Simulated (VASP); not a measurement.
A run of VASP 6.6.1:

INCAR

```
  ALGO = Normal
  DIPOL = 0.5 0.5 0.295
  EDIFF = 1E-6
  EDIFFG = -0.005
  ENCUT = 600
  IBRION = 2
  IDIPOL = 3
  ISIF = 3
  ISMEAR = -1
  LASPH = True
  LCHARG = False
  LDIPOL = True
  LREAL = False
  LWAVE = False
  NELM = 80
  NSW = 80
  PREC = Accurate
  SIGMA = 0.02
```

The input KPOINTS:

```
k-points
0
Gamma
  12 12 1
```

The input POSCAR:

```
CrTeS
1.0
    3.2732754280      0.0000000000      0.0000000000
   -1.6366377140      2.8347396743      0.0000000000
    0.0000000000      0.0000000000     30.5502276784
Cr S Te
1 1 1
Direct
    0.3333333333      0.6666666667      0.2996104387
    0.6666666667      0.3333333333      0.3440743433
    0.6666666667      0.3333333333      0.2401056855
```

Potentials or basis: VASP PAW LDA potentials, release 64 (Cr_pv, S, Te).

Launch:

```sh
$ cat potpaw_LDA.64/Cr_pv/POTCAR potpaw_LDA.64/S/POTCAR potpaw_LDA.64/Te/POTCAR > POTCAR
$ mpirun -np 1 vasp_std > vasp.out
```

Hardware: 1 thread of Intel(R) Xeon(R) 6975P-C (Granite Rapids), on a shared host.

Question: How long does it take, and how much memory?

Answer: It took 8.9 min on 1 thread of Intel(R) Xeon(R) 6975P-C (Granite Rapids) (shared host), peak memory 0.44 GiB. Counts: scf iterations 116, k points 19, ion steps 8.
